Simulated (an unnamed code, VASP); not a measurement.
**One calculation of BPtF6, two programs**

INCAR

```
ALGO     = Normal         # electronic algorithm
EDIFF    = 1E-7           # SCF threshold, eV
EDIFFG   = -0.01          # ionic threshold
ENCUT    = 600            # plane-wave cutoff, eV
GGA      = PE             # functional
IBRION   = 2              # ionic algorithm
ISIF     = 3              # what is computed and relaxed
ISMEAR   = -1             # smearing method
LASPH    = True           # aspherical terms in the spheres
LCHARG   = False          # write CHGCAR
LDAU     = True           # DFT+U
LDAUJ    = 0 0 0        
LDAUL    = -1 -1 2        # shell
LDAUPRINT= 1            
LDAUTYPE = 2            
LDAUU    = 0 0 5          # U, eV
LMAXMIX  = 4              # l up to which the mixer works
LREAL    = False          # projectors in reciprocal space
LWAVE    = False          # write WAVECAR
NELM     = 150            # most SCF steps
NSW      = 60             # ionic steps
PREC     = Accurate       # precision mode
SIGMA    = 0.0476         # smearing width, eV
```

The input KPOINTS:

```
k-points
0
Gamma
  5 5 5
```

Contents of POSCAR:

```
BPtF6
1.0
    4.9025950000      0.0000000000      0.0000000000
   -2.4512970000      4.2457760000      0.0000000000
   -2.4512970000      1.4152590000      4.5346510000
B F Pt
1 6 1
Direct
    0.5000000000      0.5000000000      0.5000000000
    0.2420000000      0.1180000000      0.7510000000
    0.8820000000      0.3730000000      0.7510000000
    0.6270000000      0.7580000000      0.7510000000
    0.7580000000      0.8820000000      0.2490000000
    0.1180000000      0.6270000000      0.2490000000
    0.3730000000      0.2420000000      0.2490000000
    0.0000000000      0.0000000000      0.0000000000
```

Input for the unnamed code:

```yaml
crystal:
  lattice:
    - [4.902595, 0.0, 0.0]
    - [-2.451297, 4.245776, 0.0]
    - [-2.451297, 1.415259, 4.534651]
  atoms:
    - { symbol: B, position: [0.5, 0.5, 0.5] }
    - { symbol: F, position: [0.242, 0.118, 0.751] }
    - { symbol: F, position: [0.882, 0.373, 0.751] }
    - { symbol: F, position: [0.627, 0.758, 0.751] }
    - { symbol: F, position: [0.758, 0.882, 0.249] }
    - { symbol: F, position: [0.118, 0.627, 0.249] }
    - { symbol: F, position: [0.373, 0.242, 0.249] }
    - { symbol: Pt, position: [0.0, 0.0, 0.0] }
  symmetry: { tolerance: 0.0003 }
kpoints:
  mp_grid: { grid: [5, 5, 5], shift: [0, 0, 0] }
magnetization:
  spin_polarized: false
scf:
  occupations: { method: fermi_dirac, width: 0.0476 }
hamiltonian:
  pseudopotentials: { kind: paw }
  xc: pbe
  hubbard: { sites: [{ species: Pt, l: d, u_eff: 5.0 }], double_counting: fll }
basis:
  ecutwfc: "40.4 Ry"
output:
  forces: true
  stress: true
  eigenvalues: true
relax:
  max_steps: 40
  cell: {}
```

Alike in both runs: task relaxation of cell and atoms; functional PBE; k mesh 5 × 5 × 5; occupations fermi-dirac, width 0.0476 eV; no spin polarisation; Hubbard terms Pt d U = 5.0 eV.

```csv
,VASP,unnamed code
version,VASP 6.6.1,unnamed code
potentials or method,"VASP PAW PBE potentials, release 64 (B, F, Pt)",PAW plane waves
plane-wave cutoff (eV),600,550
valence electrons in the cell,55,63
```

VASP gave:

```
gap on the k mesh at the Fermi level, each at its own relaxed structure (eV)  : none
relaxed volume (Å³/atom)                                                      : 10.39
relaxed length of the cell vector where the two differ most in proportion (Å) : 4.757
```

**Question.** What did the unnamed code give for the same quantities?

**Answer.** gap on the k mesh at the Fermi level, each at its own relaxed structure (eV): none; relaxed volume (Å³/atom): 10.55; relaxed length of the cell vector where the two differ most in proportion (Å): 4.783.

The programs project onto different local orbitals, so the same U acts differently, and such runs can settle in different states. A gap of «none» marks a metal or a gap that the smearing closes. VASP's potentials hold 55 valence electrons a cell and the unnamed code's 63, so a difference there can come from the potentials and not from the codes. The unnamed code's warnings: filled band counts differ across k points, structure snapped to symmetry.

Spin-orbit coupling is off throughout.

Time and hardware:

|  | unnamed code | VASP |
| --- | --- | --- |
| wall time | 64 s | not given |
| run on | 1 thread | 1 core |
| processor | Intel Xeon Platinum 8559C (Emerald Rapids) | AMD EPYC 7R43 (Zen 3) |
| launch command | `dft run input.yaml --threads 1 --pin off --max-ram 2560MiB --backend cpu --events-out ev --progress --plain --runs-dir out` | `mpirun -np 1 vasp_std > vasp.out` |

Each time is that of a single run on a host shared with other jobs, which can slow it. The unnamed code's time covers its whole relaxation, of 10 steps. The unnamed code was a development build. These times show the scale of the cost.
